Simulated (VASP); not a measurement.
# Sn: single point with PBEsol

Crystal: Sn.

```
Sn
1.0
     0.00000    3.27133    3.27133
     3.27133    0.00000    3.27133
     3.27133    3.27133    0.00000
Sn
2
Direct
  0.00000 0.00000 0.00000
  0.25000 0.25000 0.25000
```

This isn't the form of Sn at room conditions, which is tetragonal (white tin).

```
Program             : VASP 6.6.1
Task                : single point
Functional          : PBEsol
Potentials or basis : VASP PAW PBE potentials, release 64 (Sn_d)
Cutoff              : 500 eV
k mesh              : 6 × 6 × 6
Occupations         : fermi-dirac, width 0.05 eV
Spin                : no spin polarisation
```

```yaml
Pressure: -0.1 GPa
Band_gap_on_the_k_mesh: zero (bands 14 and 15 overlap by 0.20 eV)
```

Levels at points of the mesh, in eV from the Fermi level:
```
           k point  band 12  band 13  band 14  band 15  band 16  band 17
(0.00, 0.00, 0.00)    -0.75     0.20     0.20     0.20     2.26     2.26
(0.50, 0.00, 0.00)    -6.12    -0.97    -0.97     0.01     3.31     3.31
(0.50, 0.50, 0.00)    -7.34    -2.28    -2.28     0.90     0.90     7.67
```

Run time: 38 s on 1 thread of Intel Xeon 8481C, on a shared host, peak memory 0.2 GiB.

Caveat: the PAW data sets were made with another functional, which shifts forces and pressure a little; spin-orbit coupling is left out, which moves the levels of the heavy elements.
